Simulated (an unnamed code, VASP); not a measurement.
## Two plane-wave programs on MgI2

```
I Mg
1.0
     4.13139    0.00000    0.00000
    -2.06569    3.57789    0.00000
     0.00000    0.00000   19.36407
I Mg
2 1
Direct
  0.33333 0.66667 0.41314
  0.66667 0.33333 0.58686
  0.00000 0.00000 0.50000
```

Alike in both runs: task single point; functional HSE06; k mesh 6 × 6 × 1; occupations gaussian, width 0.03 eV; no spin polarisation.

```csv
,VASP,unnamed code
version,VASP 6.6.1,unnamed code
potentials or method,"VASP PAW PBE potentials, release 64 (I, Mg)","scalar-relativistic, plane waves, PAW"
plane-wave cutoff (eV),520,420
valence electrons in the cell,16,44
```

The unnamed code gave:

| Quantity | Value |
| --- | --- |
| gap on the k mesh at the Fermi level (eV) | 4.60 |
| least direct gap on the mesh (eV) | 5.10 |

**Question.** Estimate VASP's values.

**Answer.** gap on the k mesh at the Fermi level (eV): 4.57; least direct gap on the mesh (eV): 5.06.

VASP's potentials hold 16 valence electrons a cell and the unnamed code's 44, so a difference there can come from the potentials and not from the codes.

Neither program's run includes spin-orbit coupling.

Time and hardware:

|  | VASP | unnamed code |
| --- | --- | --- |
| wall time | not given | 35 s |
| run on | 1 core | 4 threads |
| processor | AMD EPYC 7R43 (Zen 3) | Arm Neoverse V1 |
| launch command | `mpirun -np 1 vasp_std > vasp.out` | `dft run input.yaml --threads 4 --pin off --max-ram 12288MiB --backend cpu --events-out ev --progress --plain --runs-dir out` |

Each run was timed once on a shared host, so it is rough. A run may also have computed things that aren't shown. The unnamed code was a development build.
